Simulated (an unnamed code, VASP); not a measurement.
Given: the input of a run of the unnamed code on SnTe.

File input:

```
crystal:
  lattice:
    - [0.0, 3.1297027185, 3.1297027185]
    - [3.1297027185, 0.0, 3.1297027185]
    - [3.1297027185, 3.1297027185, 0.0]
  atoms:
    - { symbol: Te, position: [0.5, 0.5, 0.5] }
    - { symbol: Sn, position: [0.0, 0.0, 0.0] }
hamiltonian:
  xc: hse06
  pseudopotentials: { kind: paw }
kpoints:
  mp_grid: { grid: [4, 4, 4] }
scf:
  occupations: { method: fermi_dirac, width: 0.05 }
output:
  forces: true
  stress: true
  eigenvalues: true
```

Task: Set up the same calculation for VASP 6.6.1. Potentials there: VASP PAW PBE potentials, release 64 (Te, Sn_d).

Result: As run (the cutoff follows the program's own potentials):

POSCAR

```
SnTe
1.0
    0.0000000000      3.1297027185      3.1297027185
    3.1297027185      0.0000000000      3.1297027185
    3.1297027185      3.1297027185      0.0000000000
Te Sn
1 1
Direct
    0.5000000000      0.5000000000      0.5000000000
    0.0000000000      0.0000000000      0.0000000000
```

The input INCAR.step1:

```
ALGO = Normal
EDIFF = 1E-5
ENCUT = 520
GGA = PE
ISIF = 2
ISMEAR = -1
LASPH = True
LCHARG = False
LREAL = False
LWAVE = True
NBANDS = 17
NELM = 100
PREC = Accurate
SIGMA = 0.05
```

INCAR.step2

```
ALGO = Normal
EDIFF = 1E-7
ENCUT = 520
GGA = PE
HFSCREEN = 0.2079
ISIF = 2
ISMEAR = -1
ISTART = 1
LASPH = True
LCHARG = False
LHFCALC = True
LREAL = False
LWAVE = False
NBANDS = 17
NELM = 100
PREC = Accurate
PRECFOCK = Normal
SIGMA = 0.05
```

File KPOINTS:

```
k-points
0
Gamma
  4 4 4
```

Potentials or basis: VASP PAW PBE potentials, release 64 (Te, Sn_d).

Run with:

```console
$ cat potpaw_PBE.64/Te/POTCAR potpaw_PBE.64/Sn_d/POTCAR > POTCAR
$ cp INCAR.step1 INCAR
$ mpirun -np 1 vasp_std > vasp.out
$ cp INCAR.step2 INCAR
$ mpirun -np 1 vasp_std > vasp.out
```

Both were run:

|  | VASP | unnamed code | unnamed code less VASP |
| --- | --- | --- | --- |
| pressure (GPa) | 1.4 | 1.9 | +0.52 |

VASP's potentials hold 20 valence electrons a cell and the unnamed code's 30, so a difference there can come from the potentials and not from the codes.

The k mesh is coarse, so the values compare programs but aren't converged. Spin-orbit coupling is off throughout.

Time and hardware:

|  | unnamed code | VASP |
| --- | --- | --- |
| wall time | 8.7 s | not given |
| run on | 2 threads | 1 core |
| processor | AMD EPYC 7R13 (Zen 3) | Intel Xeon Platinum 8488C (Sapphire Rapids) |
| GPUs | 1 NVIDIA H100 GPU | none |
| launch command | not recorded | `mpirun -np 1 vasp_std > vasp.out` |

Each run was timed once on a host shared with other jobs, which can slow it. A time includes anything else that the run computed. The unnamed code was a development build.
